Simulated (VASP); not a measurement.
# In2GeO2 (I4/mmm) in VASP: further runs

The runs below take In2GeO2 through single point, relaxation of cell and atoms, with PBE.

All numbers are computed with VASP 6.6.1; they aren't measurements. Logs are shortened: lines on timing, memory, paths and dates and some standing lists are left out, and cuts for length are marked.

## (1) The cell of the first run

Symmetry: I4/mmm, No. 139, tetragonal system. Conventional cell: a = 4.225 Å, b = 4.225 Å, c = 9.962 Å, α = 90.00°, β = 90.00°, γ = 90.00°. Within 3.3 Å of In (site symmetry 4mm) lie 4 O at 2.45 Å and 1 In at 2.49 Å and 4 Ge at 3.24 Å. Within 4.3 Å of Ge (site symmetry 4/mmm) lie 10 In at 3.24 to 3.74 Å and 8 O at 3.27 Å and 4 Ge at 4.22 Å. Within 3.3 Å of O (site symmetry -4m2) lie 4 In at 2.45 Å and 4 O at 2.99 Å and 4 Ge at 3.27 Å.

The cell was generated, and may not be a known phase.

## (2) Single point, PBE

Contents of INCAR:

```
PREC = Accurate
ENCUT = 520
EDIFF = 1E-7
ISMEAR = 0
SIGMA = 0.1
LREAL = False
LASPH = True
NELM = 60
ALGO = Normal
ISIF = 2
LWAVE = False
LCHARG = False
GGA = PE
NBANDS = 34
```

Contents of KPOINTS:

```
Automatic mesh
0
Gamma
  6 6 6
```

Contents of POSCAR:

```
In2GeO2
1.0
   -2.1123033000      2.1123033000      4.9812028500
    2.1123033000     -2.1123033000      4.9812028500
    2.1123033000      2.1123033000     -4.9812028500
In Ge O
2 1 2
Direct
    0.3750000000      0.3750000000      0.0000000000
    0.6250000000      0.6250000000      0.0000000000
    0.0000000000      0.0000000000      0.0000000000
    0.7500000000      0.2500000000      0.5000000000
    0.2500000000      0.7500000000      0.5000000000
```

Potentials or basis: VASP PAW PBE potentials, release 64 (In_d, Ge_d, O).

The run is started by

```sh
cat potpaw_PBE.64/In_d/POTCAR potpaw_PBE.64/Ge_d/POTCAR potpaw_PBE.64/O/POTCAR > POTCAR
mpirun -np 1 vasp_std > vasp.out
```

OUTCAR:

```text
PREC = Accurate
   ENCUT = 520
   EDIFF = 1E-7
   ISMEAR = 0
   LREAL = False
   LASPH = True
   NELM = 60
   ISIF = 2
   GGA = PE

 ion  position               nearest neighbor table
   1  0.375  0.375  0.000-   4 2.45   5 2.45   5 2.45   4 2.45   2 2.49   3 3.24   3 3.24   3 3.24
                             3 3.24   2 3.89   2 3.89   2 3.89   2 3.89
   2  0.625  0.625  0.000-   5 2.45   4 2.45   4 2.45   5 2.45   1 2.49   3 3.24   3 3.24   3 3.24
                             3 3.24   1 3.89   1 3.89   1 3.89   1 3.89
   3  0.000  0.000  0.000-   2 3.24   2 3.24   2 3.24   1 3.24   2 3.24   1 3.24   1 3.24   1 3.24

   4  0.750  0.250  0.500-   1 2.45   2 2.45   1 2.45   2 2.45
   5  0.250  0.750  0.500-   1 2.45   2 2.45   1 2.45   2 2.45

  LATTYP: Found a body centered tetragonal cell.
 ALAT       =     4.2246066000
 C/A-ratio  =     2.3581854225

  Lattice vectors:

 A1 = (  -2.1123033000,   2.1123033000,   4.9812028500)
 A2 = (   2.1123033000,  -2.1123033000,   4.9812028500)
 A3 = (   2.1123033000,   2.1123033000,  -4.9812028500)

Analysis of symmetry for initial positions (statically):
=====================================================================
 Subroutine PRICEL returns:
 Original cell was already a primitive cell.

 Routine SETGRP: Setting up the symmetry group for a
 body centered tetragonal supercell.

 Subroutine GETGRP returns: Found 16 space group operations
 (whereof 16 operations were pure point group operations)
 out of a pool of 16 trial point group operations.

The static configuration has the point symmetry D_4h.

Analysis of symmetry for dynamics (positions and initial velocities):
=====================================================================
 Subroutine PRICEL returns:
 Original cell was already a primitive cell.

 Routine SETGRP: Setting up the symmetry group for a
 body centered tetragonal supercell.

 Subroutine GETGRP returns: Found 16 space group operations
 (whereof 16 operations were pure point group operations)
 out of a pool of 16 trial point group operations.

The dynamic configuration has the point symmetry D_4h.

 Subroutine INISYM returns: Found 16 space group operations
 (whereof 16 operations are pure point group operations),
 and found     1 'primitive' translations

----------------------------------------------------------------------------------------

[... 98 lines left out ...]
   EDIFF  = 0.1E-06   stopping-criterion for ELM
   LREAL  =      F    real-space projection
   EDIFFG = 0.1E-05   stopping-criterion for IOM
   NSW    =      0    number of steps for IOM
   IBRION =     -1    ionic relax: 0-MD 1-quasi-New 2-CG
   NFREE  =      0    steps in history (QN), initial steepest desc. (CG)
   ISIF   =      2    stress and relaxation
   ISYM   =      2    0-nonsym 1-usesym 2-fastsym
   POTIM  = 0.5000    time-step for ionic-motion
   TEBEG  =    0.0;   TEEND  =   0.0 temperature during run
   PSTRESS=    0.0 pullay stress
   NELECT =      52.0000    total number of electrons
   NUPDOWN=      -1.0000    fix difference up-down
   EMIN   =  10.00;   EMAX   =-10.00  energy-range for DOS
   EFERMI =   0.00;   METHOD = LEGACY
   ISMEAR =     0;   SIGMA  =   0.10  broadening in eV -4-tet -1-fermi 0-gaus
   EFERMI_NEDOS =   21; number of points for ismear=-14 and -15
   IALGO  =     38    algorithm
   IMIX   =      4    mixing-type and parameters
     AMIX     =   0.40;   BMIX     =  1.00
     AMIX_MAG =   1.60;   BMIX_MAG =  1.00
  volume/ion in A,a.u.               =      17.78       119.99
  Fermi-wavevector in a.u.,A,eV,Ry     =   1.369116  2.587255 25.503843  1.874480
  Thomas-Fermi vector in A             =   2.495020
   LORBIT       =      0    0 simple, 1 ext, 2 COOP (PROOUT), +10 PAW based schemes
   GGA     = PE    functional components
   LHFCALC =     F    Hartree Fock is set to
   AEXX    =    0.0000 exact exchange contribution
   IVDW    =     0    specifies the selected vdW correction
   LEPSILON=     F    determine dielectric tensor
   LRPA    =     F    only Hartree local field effects (RPA)
 non-spin polarized calculation
 Gauss-broadening in eV      SIGMA  =   0.10
  energy-cutoff  :      520.00
  volume of cell :       88.90
 maximum number of plane-waves:      2411
 NGX is ok and might be reduce to    48

 number of electron      51.9999996 magnetization

 Free energy of the ion-electron system (eV)
  ---------------------------------------------------
  ext. energy  EPLUGINS =         0.00000000
  ---------------------------------------------------
  free energy    TOTEN  =       -21.11560200 eV

  energy without entropy =      -21.10280383  energy(sigma->0) =      -21.10920291

 E-fermi :   6.0064     XC(G=0): -10.5141

 val. band max:        5.9840163563   @ k =  -0.3333   0.1667   0.0000
 cond. band min:       6.0509116344   @ k =  -0.3333   0.3333   0.3333
 fundamental gap:      0.0668952781
 Fermi energy:         6.0064091408

 k-point     1 :       0.0000    0.0000    0.0000
  band No.  band energies     occupation
      1     -19.3002      2.00000
      2     -19.2659      2.00000
      3     -19.2659      2.00000
      4     -19.1694      2.00000
      5     -19.1642      2.00000
      6     -11.6517      2.00000
[... 877 lines left out ...]
     33      12.3716      0.00000
     34      12.9520      0.00000

 [... further k-points ...]

------------------------ aborting loop because EDIFF is reached ----------------------------------------

  FORCE on cell =-STRESS in cart. coord.  units (eV):
  Direction    XX          YY          ZZ          XY          YZ          ZX
  --------------------------------------------------------------------------------------
  -------------------------------------------------------------------------------------
  Total       -6.8126369     -6.8126369      1.7666726      0.0000000     -0.0000000      0.0000000
  in kB     -122.7775742   -122.7775742     31.8390340      0.0000000     -0.0000000      0.0000000
  external PRESSURE =     -71.2387048 kB  Pullay stress =       0.0000000 kB

 VOLUME and BASIS-vectors are now :
 -----------------------------------------------------------------------------
  energy-cutoff  :      520.00
  volume of cell :       88.90
      direct lattice vectors                 reciprocal lattice vectors
    -2.112303300  2.112303300  4.981202850     0.000000000  0.236708431  0.100377362
     2.112303300 -2.112303300  4.981202850     0.236708431  0.000000000  0.100377362
     2.112303300  2.112303300 -4.981202850     0.236708431  0.236708431  0.000000000

 POSITION                                       TOTAL-FORCE (eV/Angst)
 -----------------------------------------------------------------------------------
      0.00000      0.00000      3.73590        -0.000000     -0.000000     -4.795518
      0.00000      0.00000      6.22650        -0.000000     -0.000000      4.795518
      0.00000      0.00000      0.00000         0.000000      0.000000     -0.000000
      0.00000      2.11230      2.49060         0.000000      0.000000     -0.000000
      2.11230      0.00000      2.49060         0.000000      0.000000      0.000000
 -----------------------------------------------------------------------------------
    total drift:                                0.000000     -0.000000      0.000000

  FREE ENERGIE OF THE ION-ELECTRON SYSTEM (eV)
  ---------------------------------------------------
  free  energy   TOTEN  =       -21.1156019987 eV

  energy  without entropy=      -21.1028038291  energy(sigma->0) =      -21.10920291
```

It took 3.1 min on 1 thread of Intel Xeon Platinum 8259CL at 2.50GHz (Skylake/Cascade Lake), shared host; peak memory 0.36 GiB.

Results:

```yaml
Free_energy: -21.1156 eV
Pressure: -7.1 GPa
Largest_force: 4.796 eV/Å
Band_gap_on_the_k_mesh: zero (bands 26 and 27 overlap by 1.67 eV)
```

Forces in eV/Å, atoms in the order of the input:
```
In   0.000  0.000 -4.796
In   0.000  0.000  4.796
Ge   0.000  0.000  0.000
O    0.000  0.000  0.000
O    0.000  0.000  0.000
```

Caveat: the stress differs along the axes, from -12 to 3 GPa; spin-orbit coupling is left out, which moves the levels of the heavy elements; forces of over 1 eV/Å act on the atoms, so gaps and moduli don't describe the material at rest.

## (3) Single point, PBE

This run uses another cell than the first one, of 17.94 Å³/atom.

Contents of INCAR:

```
PREC = Accurate
ENCUT = 520
EDIFF = 1E-6
ISMEAR = 0
SIGMA = 0.1
LREAL = F
LASPH = T
NELM = 60
ALGO = Normal
ISIF = 2
LWAVE = F
LCHARG = F
GGA = PE
NBANDS = 34
```

KPOINTS is that of step 2.

Contents of POSCAR:

```
In2GeO2
1.0
   -1.8982593524      1.8982593524      6.2241560632
    1.8982593524     -1.8982593524      6.2241560632
    1.8982593524      1.8982593524     -6.2241560632
In Ge O
2 1 2
Direct
    0.3385641911      0.3385641911      0.0000000000
    0.6614358089      0.6614358089      0.0000000000
    0.0000000000      0.0000000000      0.0000000000
    0.7500000000      0.2500000000      0.5000000000
    0.2500000000      0.7500000000      0.5000000000
```

Potentials or basis: VASP PAW PBE potentials, release 64 (In_d, Ge_d, O).

The run is started by

```sh
cat potpaw_PBE.64/In_d/POTCAR potpaw_PBE.64/Ge_d/POTCAR potpaw_PBE.64/O/POTCAR > POTCAR
mpirun -np 1 vasp_std > vasp.out
```

OUTCAR:

```text
PREC = Accurate
   ENCUT = 520
   EDIFF = 1E-6
   ISMEAR = 0
   LREAL = F
   LASPH = T
   NELM = 60
   ISIF = 2
   GGA = PE

 ion  position               nearest neighbor table
   1  0.339  0.339  0.000-   4 2.20   5 2.20   5 2.20   4 2.20   3 3.35   3 3.35   3 3.35   3 3.35
                             2 3.47   2 3.47   2 3.47   2 3.47   2 4.02
   2  0.661  0.661  0.000-   5 2.20   4 2.20   4 2.20   5 2.20   3 3.35   3 3.35   3 3.35   3 3.35
                             1 3.47   1 3.47   1 3.47   1 3.47   1 4.02
   3  0.000  0.000  0.000-   2 3.35   2 3.35   2 3.35   1 3.35   1 3.35   1 3.35   2 3.35   1 3.35

   4  0.750  0.250  0.500-   1 2.20   2 2.20   1 2.20   2 2.20
   5  0.250  0.750  0.500-   1 2.20   2 2.20   1 2.20   2 2.20

  LATTYP: Found a body centered tetragonal cell.
 ALAT       =     3.7965187048
 C/A-ratio  =     3.2788754894

  Lattice vectors:

 A1 = (  -1.8982593524,   1.8982593524,   6.2241560632)
 A2 = (   1.8982593524,  -1.8982593524,   6.2241560632)
 A3 = (   1.8982593524,   1.8982593524,  -6.2241560632)

Analysis of symmetry for initial positions (statically):
=====================================================================
 Subroutine PRICEL returns:
 Original cell was already a primitive cell.

 Routine SETGRP: Setting up the symmetry group for a
 body centered tetragonal supercell.

 Subroutine GETGRP returns: Found 16 space group operations
 (whereof 16 operations were pure point group operations)
 out of a pool of 16 trial point group operations.

The static configuration has the point symmetry D_4h.

Analysis of symmetry for dynamics (positions and initial velocities):
=====================================================================
 Subroutine PRICEL returns:
 Original cell was already a primitive cell.

 Routine SETGRP: Setting up the symmetry group for a
 body centered tetragonal supercell.

 Subroutine GETGRP returns: Found 16 space group operations
 (whereof 16 operations were pure point group operations)
 out of a pool of 16 trial point group operations.

The dynamic configuration has the point symmetry D_4h.

 Subroutine INISYM returns: Found 16 space group operations
 (whereof 16 operations are pure point group operations),
 and found     1 'primitive' translations

----------------------------------------------------------------------------------------

                                     Primitive cell

  volume of cell :      89.7122

  direct lattice vectors                    reciprocal lattice vectors
    -1.898259352  1.898259352  6.224156063     0.000000000  0.263399203  0.080332176
     1.898259352 -1.898259352  6.224156063     0.263399203  0.000000000  0.080332176
     1.898259352  1.898259352 -6.224156063     0.263399203  0.263399203  0.000000000

  length of vectors
     6.778413962  6.778413962  6.778413962     0.275376830  0.275376830  0.372502725

  position of ions in fractional coordinates (direct lattice)
     0.338564191  0.338564191  0.000000000
     0.661435809  0.661435809  0.000000000
     0.000000000  0.000000000  0.000000000
     0.750000000  0.250000000  0.500000000
     0.250000000  0.750000000  0.500000000

  ion indices of the primitive-cell ions
   primitive index   ion index
                 1           1
[... 30 lines left out ...]

 Following reciprocal coordinates:
            Coordinates               Weight
  0.000000  0.000000  0.000000      1.000000
  0.166667  0.000000 -0.000000      8.000000
  0.333333  0.000000 -0.000000      8.000000
  0.500000  0.000000 -0.000000      4.000000
  0.166667  0.166667 -0.000000      8.000000
  0.333333  0.166667 -0.000000     16.000000
[... 16 lines left out ...]
 -0.333333 -0.333333  0.166667      8.000000
 -0.166667 -0.333333  0.166667      8.000000
 [... further k-points ...]
   k-points           NKPTS =     30   k-points in BZ     NKDIM =     30   number of bands    NBANDS=     34
   number of dos      NEDOS =    301   number of ions     NIONS =      5
   total plane-waves  NPLWV = 125000
   dimension x,y,z NGX =    50 NGY =   50 NGZ =   50
   dimension x,y,z NGXF=   100 NGYF=  100 NGZF=  100
   ions per type =               2   1   2
   NGX,Y,Z   is equivalent  to a cutoff of  12.26, 12.26, 12.26 a.u.
   NGXF,Y,Z  is equivalent  to a cutoff of  24.53, 24.53, 24.53 a.u.
 SYSTEM =  unknown system
   PREC   = accura    normal or accurate (medium, high low for compatibility)
   ISTART =      0    job   : 0-new  1-cont  2-samecut
   ICHARG =      2    charge: 1-file 2-atom 10-const
   ISPIN  =      1    spin polarized calculation?
   LNONCOLLINEAR =      F non collinear calculations
   LSORBIT =      F    spin-orbit coupling
   LASPH  =      T    aspherical Exc in radial PAW
   ENCUT  =  520.0 eV  38.22 Ry    6.18 a.u.  12.60 12.60 12.60*2*pi/ulx,y,z
   NELM   =     60;   NELMIN=  2; NELMDL= -5     # of ELM steps
   EDIFF  = 0.1E-05   stopping-criterion for ELM
   LREAL  =      F    real-space projection
   EDIFFG = 0.1E-04   stopping-criterion for IOM
   NSW    =      0    number of steps for IOM
   IBRION =     -1    ionic relax: 0-MD 1-quasi-New 2-CG
   NFREE  =      0    steps in history (QN), initial steepest desc. (CG)
   ISIF   =      2    stress and relaxation
   ISYM   =      2    0-nonsym 1-usesym 2-fastsym
   POTIM  = 0.5000    time-step for ionic-motion
   TEBEG  =    0.0;   TEEND  =   0.0 temperature during run
   PSTRESS=    0.0 pullay stress
   NELECT =      52.0000    total number of electrons
   NUPDOWN=      -1.0000    fix difference up-down
   EMIN   =  10.00;   EMAX   =-10.00  energy-range for DOS
   EFERMI =   0.00;   METHOD = LEGACY
   ISMEAR =     0;   SIGMA  =   0.10  broadening in eV -4-tet -1-fermi 0-gaus
   EFERMI_NEDOS =   21; number of points for ismear=-14 and -15
   IALGO  =     38    algorithm
   IMIX   =      4    mixing-type and parameters
     AMIX     =   0.40;   BMIX     =  1.00
     AMIX_MAG =   1.60;   BMIX_MAG =  1.00
  volume/ion in A,a.u.               =      17.94       121.08
  Fermi-wavevector in a.u.,A,eV,Ry     =   1.364977  2.579433 25.349872  1.863163
  Thomas-Fermi vector in A             =   2.491246
   LORBIT       =      0    0 simple, 1 ext, 2 COOP (PROOUT), +10 PAW based schemes
   GGA     = PE    functional components
   LHFCALC =     F    Hartree Fock is set to
   AEXX    =    0.0000 exact exchange contribution
   IVDW    =     0    specifies the selected vdW correction
   LEPSILON=     F    determine dielectric tensor
   LRPA    =     F    only Hartree local field effects (RPA)
 non-spin polarized calculation
 Gauss-broadening in eV      SIGMA  =   0.10
  energy-cutoff  :      520.00
  volume of cell :       89.71
 maximum number of plane-waves:      2435
   NGX = 25   NGY = 25   NGZ = 25

 number of electron      51.9999994 magnetization

 Free energy of the ion-electron system (eV)
  ---------------------------------------------------
  ext. energy  EPLUGINS =         0.00000000
  ---------------------------------------------------
  free energy    TOTEN  =       -22.72532123 eV

  energy without entropy =      -22.71473071  energy(sigma->0) =      -22.72002597

 E-fermi :   5.9446     XC(G=0): -10.3753

 val. band max:        5.9397115922   @ k =  -0.3333   0.3333   0.1667
 cond. band min:       5.9711918899   @ k =   0.3333   0.1667   0.1667
 fundamental gap:      0.0314802976
 Fermi energy:         5.9446027792

 k-point     1 :       0.0000    0.0000    0.0000
  band No.  band energies     occupation
      1     -19.0118      2.00000
      2     -19.0055      2.00000
      3     -18.9855      2.00000
      4     -18.9855      2.00000
      5     -18.9784      2.00000
      6     -13.1338      2.00000
[... 877 lines left out ...]
     33      13.1430      0.00000
     34      13.9548      0.00000

 [... further k-points ...]

------------------------ aborting loop because EDIFF is reached ----------------------------------------

  FORCE on cell =-STRESS in cart. coord.  units (eV):
  Direction    XX          YY          ZZ          XY          YZ          ZX
  --------------------------------------------------------------------------------------
  -------------------------------------------------------------------------------------
  Total        0.1835525      0.1835525      0.1489552      0.0000000     -0.0000000     -0.0000000
  in kB        3.2780784      3.2780784      2.6602024      0.0000000     -0.0000000     -0.0000000
  external PRESSURE =       3.0721197 kB  Pullay stress =       0.0000000 kB

 VOLUME and BASIS-vectors are now :
 -----------------------------------------------------------------------------
  energy-cutoff  :      520.00
  volume of cell :       89.71
      direct lattice vectors                 reciprocal lattice vectors
    -1.898259352  1.898259352  6.224156063     0.000000000  0.263399203  0.080332176
     1.898259352 -1.898259352  6.224156063     0.263399203  0.000000000  0.080332176
     1.898259352  1.898259352 -6.224156063     0.263399203  0.263399203  0.000000000

 POSITION                                       TOTAL-FORCE (eV/Angst)
 -----------------------------------------------------------------------------------
      0.00000      0.00000      4.21455        -0.000000     -0.000000      0.038191
      0.00000      0.00000      8.23376         0.000000      0.000000     -0.038191
      0.00000      0.00000      0.00000        -0.000000     -0.000000      0.000000
      0.00000      1.89826      3.11208        -0.000000     -0.000000      0.000000
      1.89826      0.00000      3.11208        -0.000000     -0.000000     -0.000000
 -----------------------------------------------------------------------------------
    total drift:                               -0.000000     -0.000000      0.000000

  FREE ENERGIE OF THE ION-ELECTRON SYSTEM (eV)
  ---------------------------------------------------
  free  energy   TOTEN  =       -22.7253212331 eV

  energy  without entropy=      -22.7147307119  energy(sigma->0) =      -22.72002597
```

Run time: 4.7 min. Hardware: 1 thread of Intel Xeon Platinum 8259CL at 2.50GHz (Skylake/Cascade Lake), shared host; peak memory 0.38 GiB.

Results:

| Item | Value |
| --- | --- |
| Free energy | -22.7253 eV |
| Pressure | 0.3 GPa |
| Largest force | 0.038 eV/Å |
| Band gap on the k mesh | zero (bands 26 and 27 overlap by 2.38 eV) |

Forces on the atoms (eV/Å):
```
In   0.000  0.000  0.038
In   0.000  0.000 -0.038
Ge   0.000  0.000  0.000
O    0.000  0.000  0.000
O    0.000  0.000  0.000
```

Levels at points of the mesh, in eV from the Fermi level:
```
           k point  band 24  band 25  band 26  band 27  band 28  band 29
(0.00, 0.00, 0.00)    -1.89    -0.74    -0.57     1.27     1.27     3.26
(0.50, 0.00, 0.00)    -3.30    -2.95     0.09     0.37     2.37     3.73
(0.50, 0.50, 0.00)    -1.27    -1.24    -1.24    -0.98     0.24     1.27
(0.50, 0.50, 0.50)    -1.88    -1.88     1.17     1.59     1.59     3.52
```

Caveat: spin-orbit coupling is left out, which moves the levels of the heavy elements.

[end of part 1 of 2]

The gap in the log of VASP goes by the Fermi energy; the results here count the filled bands.